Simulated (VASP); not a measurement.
# SrSi2Au (Pmmm) in VASP: single point with PBE

Aim: the single point of SrSi2Au with PBE.

Everything below comes from runs of VASP 6.6.1. Logs are shortened: lines on timing, memory, paths and dates and some standing lists are left out, and cuts for length are marked.

**1. The cell of the first run**

It takes space group Pmmm (No. 47, orthorhombic). The conventional cell has a = 4.193 Å, b = 4.722 Å, c = 5.002 Å, α = 90.00°, β = 90.00°, γ = 90.00°. Sr (site symmetry mmm) has 8 Si at 3.37 Å and 4 Au at 3.44 Å and 2 Sr at 4.19 Å within 4.4 Å. Si (site symmetry mm2) has 2 Si at 2.34 to 2.67 Å and 2 Au at 2.48 Å within 3.1 Å. Within 3.3 Å of Au (site symmetry mmm) lie 4 Si at 2.48 Å.

**2. Single point, PBE**

INCAR

```
SYSTEM = SrSi2Au
ALGO = Normal
EDIFF = 1E-6
ENCUT = 520
GGA = PE
ISIF = 2
ISMEAR = 0
LASPH = .TRUE.
LCHARG = .FALSE.
LREAL = .FALSE.
LWAVE = .FALSE.
NBANDS = 22
NELM = 80
PREC = Accurate
SIGMA = 0.1
```

KPOINTS

```
k-points
0
G
  12 10 10
  0 0 0
```

POSCAR

```
SrSi2Au
1.0
    4.1930079000      0.0000000000      0.0000000000
    0.0000000000      4.7216379000      0.0000000000
    0.0000000000      0.0000000000      5.0019789000
Sr Si Au
1 2 1
Direct
    0.0000000000      0.5000000000      0.0000000000
    0.5000000000      0.0000000000      0.7664350000
    0.5000000000      0.0000000000      0.2335650000
    0.0000000000      0.0000000000      0.5000000000
```

Potentials or basis: VASP PAW PBE potentials, release 64 (Sr_sv, Si, Au).

Run with:

```
> cat potpaw_PBE.64/Sr_sv/POTCAR potpaw_PBE.64/Si/POTCAR potpaw_PBE.64/Au/POTCAR > POTCAR
> mpirun -np 1 vasp_std > vasp.out
```

OUTCAR:

```text
SYSTEM = SrSi2Au
   EDIFF = 1E-6
   ENCUT = 520
   GGA = PE
   ISIF = 2
   ISMEAR = 0
   LASPH = .TRUE.
   LREAL = .FALSE.
   NELM = 80
   PREC = Accurate

 ion  position               nearest neighbor table
   1  0.000  0.500  0.000-   2 3.37   3 3.37   2 3.37   3 3.37   2 3.37   3 3.37   2 3.37   3 3.37
                             4 3.44   4 3.44   4 3.44   4 3.44
   2  0.500  0.000  0.766-   3 2.34   4 2.48   4 2.48   3 2.67   1 3.37   1 3.37   1 3.37   1 3.37

   3  0.500  0.000  0.234-   2 2.34   4 2.48   4 2.48   2 2.67   1 3.37   1 3.37   1 3.37   1 3.37

   4  0.000  0.000  0.500-   2 2.48   3 2.48   2 2.48   3 2.48   1 3.44   1 3.44   1 3.44   1 3.44

  LATTYP: Found a simple orthorhombic cell.
 ALAT       =     4.1930079000
 B/A-ratio  =     1.1260741722
 C/A-ratio  =     1.1929333355

  Lattice vectors:

 A1 = (   4.1930079000,   0.0000000000,   0.0000000000)
 A2 = (   0.0000000000,   4.7216379000,   0.0000000000)
 A3 = (   0.0000000000,   0.0000000000,   5.0019789000)

Analysis of symmetry for initial positions (statically):
=====================================================================
 Subroutine PRICEL returns:
 Original cell was already a primitive cell.

 Routine SETGRP: Setting up the symmetry group for a
 simple orthorhombic supercell.

 Subroutine GETGRP returns: Found  8 space group operations
 (whereof  8 operations were pure point group operations)
 out of a pool of  8 trial point group operations.

The static configuration has the point symmetry D_2h.

Analysis of symmetry for dynamics (positions and initial velocities):
=====================================================================
 Subroutine PRICEL returns:
 Original cell was already a primitive cell.

 Routine SETGRP: Setting up the symmetry group for a
 simple orthorhombic supercell.

 Subroutine GETGRP returns: Found  8 space group operations
 (whereof  8 operations were pure point group operations)
 out of a pool of  8 trial point group operations.

The dynamic configuration has the point symmetry D_2h.

 Subroutine INISYM returns: Found  8 space group operations
 (whereof  8 operations are pure point group operations),
 and found     1 'primitive' translations

----------------------------------------------------------------------------------------

                                     Primitive cell

  volume of cell :      99.0285

  direct lattice vectors                    reciprocal lattice vectors
     4.193007900  0.000000000  0.000000000     0.238492277  0.000000000  0.000000000
     0.000000000  4.721637900  0.000000000     0.000000000  0.211790913  0.000000000
     0.000000000  0.000000000  5.001978900     0.000000000  0.000000000  0.199920875

  length of vectors
     4.193007900  4.721637900  5.001978900     0.238492277  0.211790913  0.199920875

  position of ions in fractional coordinates (direct lattice)
     0.000000000  0.500000000  0.000000000
     0.500000000  0.000000000  0.766435000
     0.500000000  0.000000000  0.233565000
     0.000000000  0.000000000  0.500000000

  ion indices of the primitive-cell ions
   primitive index   ion index
                 1           1
                 2           2
                 3           3
                 4           4

----------------------------------------------------------------------------------------

 KPOINTS: k-points

Automatic generation of k-mesh.
 Grid dimensions read from file:
 generate k-points for:   12   10   10

 Generating k-lattice:

  Cartesian coordinates                     Fractional coordinates (reciprocal lattice)
     0.019874356  0.000000000  0.000000000     0.083333333  0.000000000  0.000000000
     0.000000000  0.021179091  0.000000000     0.000000000  0.100000000  0.000000000
     0.000000000  0.000000000  0.019992088     0.000000000  0.000000000  0.100000000

  Length of vectors
     0.019874356  0.021179091  0.019992088

  Shift w.r.t. Gamma in fractional coordinates (k-lattice)
     0.000000000  0.000000000  0.000000000

 Subroutine IBZKPT returns following result:
 ===========================================

 Found    252 irreducible k-points:

 Following reciprocal coordinates:
            Coordinates               Weight
  0.000000  0.000000  0.000000      1.000000
  0.083333  0.000000  0.000000      2.000000
  0.166667  0.000000  0.000000      2.000000
  0.250000  0.000000  0.000000      2.000000
  0.333333  0.000000  0.000000      2.000000
  0.416667  0.000000  0.000000      2.000000
[... 16 lines left out ...]
  0.083333  0.300000  0.000000      4.000000
  0.166667  0.300000  0.000000      4.000000
 [... further k-points ...]
   k-points           NKPTS =    252   k-points in BZ     NKDIM =    252   number of bands    NBANDS=     22
   number of dos      NEDOS =    301   number of ions     NIONS =      4
   total plane-waves  NPLWV =  46080
   dimension x,y,z NGX =    32 NGY =   36 NGZ =   40
   dimension x,y,z NGXF=    64 NGYF=   72 NGZF=   80
   ions per type =               1   2   1
   NGX,Y,Z   is equivalent  to a cutoff of  12.69, 12.68, 13.29 a.u.
   NGXF,Y,Z  is equivalent  to a cutoff of  25.37, 25.35, 26.59 a.u.
 SYSTEM =  SrSi2Au
   PREC   = accura    normal or accurate (medium, high low for compatibility)
   ISTART =      0    job   : 0-new  1-cont  2-samecut
   ICHARG =      2    charge: 1-file 2-atom 10-const
   ISPIN  =      1    spin polarized calculation?
   LNONCOLLINEAR =      F non collinear calculations
   LSORBIT =      F    spin-orbit coupling
   LASPH  =      T    aspherical Exc in radial PAW
   ENCUT  =  520.0 eV  38.22 Ry    6.18 a.u.   7.80  8.78  9.30*2*pi/ulx,y,z
   NELM   =     80;   NELMIN=  2; NELMDL= -5     # of ELM steps
   EDIFF  = 0.1E-05   stopping-criterion for ELM
   LREAL  =      F    real-space projection
   EDIFFG = 0.1E-04   stopping-criterion for IOM
   NSW    =      0    number of steps for IOM
   IBRION =     -1    ionic relax: 0-MD 1-quasi-New 2-CG
   NFREE  =      0    steps in history (QN), initial steepest desc. (CG)
   ISIF   =      2    stress and relaxation
   ISYM   =      2    0-nonsym 1-usesym 2-fastsym
   POTIM  = 0.5000    time-step for ionic-motion
   TEBEG  =    0.0;   TEEND  =   0.0 temperature during run
   PSTRESS=    0.0 pullay stress
   NELECT =      29.0000    total number of electrons
   NUPDOWN=      -1.0000    fix difference up-down
   EMIN   =  10.00;   EMAX   =-10.00  energy-range for DOS
   EFERMI =   0.00;   METHOD = LEGACY
   ISMEAR =     0;   SIGMA  =   0.10  broadening in eV -4-tet -1-fermi 0-gaus
   EFERMI_NEDOS =   21; number of points for ismear=-14 and -15
   IALGO  =     38    algorithm
   IMIX   =      4    mixing-type and parameters
     AMIX     =   0.40;   BMIX     =  1.00
     AMIX_MAG =   1.60;   BMIX_MAG =  1.00
  volume/ion in A,a.u.               =      24.76       167.07
  Fermi-wavevector in a.u.,A,eV,Ry     =   1.087145  2.054406 16.080508  1.181884
  Thomas-Fermi vector in A             =   2.223298
   LORBIT       =      0    0 simple, 1 ext, 2 COOP (PROOUT), +10 PAW based schemes
   GGA     = PE    functional components
   LHFCALC =     F    Hartree Fock is set to
   AEXX    =    0.0000 exact exchange contribution
   IVDW    =     0    specifies the selected vdW correction
   LEPSILON=     F    determine dielectric tensor
   LRPA    =     F    only Hartree local field effects (RPA)
 non-spin polarized calculation
 Gauss-broadening in eV      SIGMA  =   0.10
  energy-cutoff  :      520.00
  volume of cell :       99.03
 maximum number of plane-waves:      2696
 NGX is ok and might be reduce to    32

 number of electron      29.0000001 magnetization

 Free energy of the ion-electron system (eV)
  ---------------------------------------------------
  ext. energy  EPLUGINS =         0.00000000
  ---------------------------------------------------
  free energy    TOTEN  =       -17.19854861 eV

  energy without entropy =      -17.19075382  energy(sigma->0) =      -17.19465122

 E-fermi :   5.0263     XC(G=0):  -9.4297

 val. band max:        5.0253568567   @ k =   0.0833   0.3000   0.5000
 cond. band min:       5.0329289243   @ k =   0.3333   0.1000   0.2000
 fundamental gap:      0.0075720675
 Fermi energy:         5.0262936976

 k-point     1 :       0.0000    0.0000    0.0000
  band No.  band energies     occupation
      1     -30.5611      2.00000
      2     -12.6224      2.00000
      3     -12.5851      2.00000
      4     -12.5197      2.00000
      5      -5.9425      2.00000
      6      -1.7406      2.00000
[... 14 lines left out ...]
     21       9.4606      0.00000
     22      10.2655      0.00000

 k-point     2 :       0.0833    0.0000    0.0000
  band No.  band energies     occupation
      1     -30.5607      2.00000
      2     -12.6213      2.00000
      3     -12.5837      2.00000
      4     -12.5308      2.00000
      5      -5.8762      2.00000
      6      -1.6895      2.00000
[... 14 lines left out ...]
     21       9.9303      0.00000
     22      10.0031      0.00000

 k-point     3 :       0.1667    0.0000    0.0000
  band No.  band energies     occupation
      1     -30.5595      2.00000
      2     -12.6182      2.00000
      3     -12.5798      2.00000
      4     -12.5607      2.00000
      5      -5.6817      2.00000
      6      -1.7059      2.00000
[... 14 lines left out ...]
     21       9.9993      0.00000
     22      10.6948      0.00000

 k-point     4 :       0.2500    0.0000    0.0000
  band No.  band energies     occupation
      1     -30.5578      2.00000
      2     -12.6140      2.00000
      3     -12.6010      2.00000
      4     -12.5745      2.00000
      5      -5.3757      2.00000
      6      -1.9737      2.00000
[... 14 lines left out ...]
     21      10.1598      0.00000
     22      10.3247      0.00000

 k-point     5 :       0.3333    0.0000    0.0000
  band No.  band energies     occupation
      1     -30.5562      2.00000
      2     -12.6406      2.00000
      3     -12.6098      2.00000
      4     -12.5691      2.00000
      5      -4.9954      2.00000
      6      -2.1845      2.00000
[... 14 lines left out ...]
     21       9.9036      0.00000
     22       9.9048      0.00000

 k-point     6 :       0.4167    0.0000    0.0000
  band No.  band energies     occupation
      1     -30.5550      2.00000
      2     -12.6693      2.00000
      3     -12.6067      2.00000
      4     -12.5652      2.00000
      5      -4.6278      2.00000
      6      -2.3167      2.00000
[... 14 lines left out ...]
     21       9.5694      0.00000
     22      10.0886      0.00000

 k-point     7 :       0.5000    0.0000    0.0000
  band No.  band energies     occupation
      1     -30.5545      2.00000
      2     -12.6797      2.00000
      3     -12.6056      2.00000
      4     -12.5637      2.00000
      5      -4.4573      2.00000
      6      -2.3616      2.00000
[... 324 lines left out ...]
      6      -2.2964      2.00000
[... 14 lines left out ...]
     21      10.0789      0.00000
     22      10.5904      0.00000

 k-point    21 :       0.5000    0.2000    0.0000
  band No.  band energies     occupation
      1     -30.5540      2.00000
      2     -12.6724      2.00000
      3     -12.6055      2.00000
      4     -12.5866      2.00000
      5      -4.4800      2.00000
      6      -2.3404      2.00000
[... 14 lines left out ...]
     21      10.5696      0.00000
     22      10.6197      0.00000

 k-point    22 :       0.0000    0.3000    0.0000
  band No.  band energies     occupation
      1     -30.5600      2.00000
      2     -12.6434      2.00000
      3     -12.6210      2.00000
      4     -12.5157      2.00000
      5      -5.7472      2.00000
      6      -1.5958      2.00000
[... 14 lines left out ...]
     21       9.6835      0.00000
     22      10.7564      0.00000

 k-point    23 :       0.0833    0.3000    0.0000
  band No.  band energies     occupation
      1     -30.5596      2.00000
      2     -12.6410      2.00000
      3     -12.6200      2.00000
      4     -12.5259      2.00000
      5      -5.6885      2.00000
      6      -1.5531      2.00000
[... 14 lines left out ...]
     21       9.4624      0.00000
     22      10.2118      0.00000

 k-point    24 :       0.1667    0.3000    0.0000
  band No.  band energies     occupation
      1     -30.5584      2.00000
      2     -12.6345      2.00000
      3     -12.6171      2.00000
      4     -12.5537      2.00000
      5      -5.5175      2.00000
      6      -1.6872      2.00000
[... 14 lines left out ...]
     21       9.5538      0.00000
     22      10.1957      0.00000

 [... further k-points ...]

------------------------ aborting loop because EDIFF is reached ----------------------------------------

  FORCE on cell =-STRESS in cart. coord.  units (eV):
  Direction    XX          YY          ZZ          XY          YZ          ZX
  --------------------------------------------------------------------------------------
  -------------------------------------------------------------------------------------
  Total       -0.0226148      0.0226485     -0.0247032      0.0000000      0.0000000      0.0000000
  in kB       -0.3658844      0.3664288     -0.3996715      0.0000000      0.0000000      0.0000000
  external PRESSURE =      -0.1330424 kB  Pullay stress =       0.0000000 kB

 VOLUME and BASIS-vectors are now :
 -----------------------------------------------------------------------------
  energy-cutoff  :      520.00
  volume of cell :       99.03
      direct lattice vectors                 reciprocal lattice vectors
     4.193007900  0.000000000  0.000000000     0.238492277  0.000000000  0.000000000
     0.000000000  4.721637900  0.000000000     0.000000000  0.211790913  0.000000000
     0.000000000  0.000000000  5.001978900     0.000000000  0.000000000  0.199920875

 POSITION                                       TOTAL-FORCE (eV/Angst)
 -----------------------------------------------------------------------------------
      0.00000      2.36082      0.00000         0.000000      0.000000      0.000000
      2.09650      0.00000      3.83369         0.000000      0.000000     -0.014484
      2.09650      0.00000      1.16829        -0.000000      0.000000      0.014484
      0.00000      0.00000      2.50099         0.000000      0.000000      0.000000
 -----------------------------------------------------------------------------------
    total drift:                               -0.000000      0.000000      0.000000

  FREE ENERGIE OF THE ION-ELECTRON SYSTEM (eV)
  ---------------------------------------------------
  free  energy   TOTEN  =       -17.1985486138 eV

  energy  without entropy=      -17.1907538197  energy(sigma->0) =      -17.19465122
```

Wall time 3.1 min (1 thread of Intel Xeon 6975P-C (Granite Rapids), shared host); peak memory 0.66 GiB.

What came out:

* Free energy: -17.1985 eV
* Pressure: 0.0 GPa
* Largest force: 0.014 eV/Å
* Band gap on the k mesh: zero (an odd number of electrons rules out a gap without spin polarisation)

Forces in eV/Å, atoms in the order of the input:
```
Sr   0.000  0.000  0.000
Si   0.000  0.000 -0.014
Si   0.000  0.000  0.014
Au   0.000  0.000  0.000
```

Caveat: spin-orbit coupling is left out, which moves the levels of the heavy elements; an odd number of electrons without spin polarisation forces a metal; a magnetic or distorted state may lie lower.
